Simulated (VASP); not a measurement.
## Hf: single point with PBEsol

The system is Hf.

```
Hf
1.0
     3.15867    0.00000    0.00000
    -1.57934    2.73549    0.00000
     0.00000    0.00000    5.00008
Hf
2
Cartesian
  0.0000 1.8237 1.2500
  1.5793 0.9118 3.7501
```

```
Program             : VASP 6.6.1
Task                : single point
Functional          : PBEsol
Potentials or basis : VASP PAW PBE potentials, release 64 (Hf_pv)
Cutoff              : 520 eV
k mesh              : 18 × 18 × 8
Occupations         : gaussian, width 0.1 eV
Spin                : no spin polarisation
```

* Pressure: -0.3 GPa
* Band gap on the k mesh: zero (bands 10 and 11 overlap by 1.56 eV)

Stress tensor (GPa, compression positive):
```
-0.28  0.00  0.00
 0.00 -0.28  0.00
 0.00  0.00 -0.38
```

Levels at points of the mesh, in eV from the Fermi level:
```
           k point  band 7  band 8  band 9  band 10  band 11  band 12  band 13  band 14
(0.00, 0.00, 0.00)   -7.53   -3.85    0.77     1.16     1.16     1.44     2.01     2.01
(0.50, 0.00, 0.00)   -3.44   -2.90   -2.36    -0.74     0.75     0.89     1.71     6.11
(0.00, 0.00, 0.50)   -5.48   -5.48    0.11     0.11     1.04     1.04     1.04     1.04
(0.50, 0.00, 0.50)   -3.55   -3.55   -1.07    -1.07     1.29     1.29     2.69     2.69
```

It took 45 s on 1 thread of Intel(R) Xeon(R) 6975P-C (Granite Rapids) (shared host), peak memory 0.24 GiB.

Caveat: the PAW data sets were made with another functional, which shifts forces and pressure a little; spin-orbit coupling is left out, which moves the levels of the heavy elements.
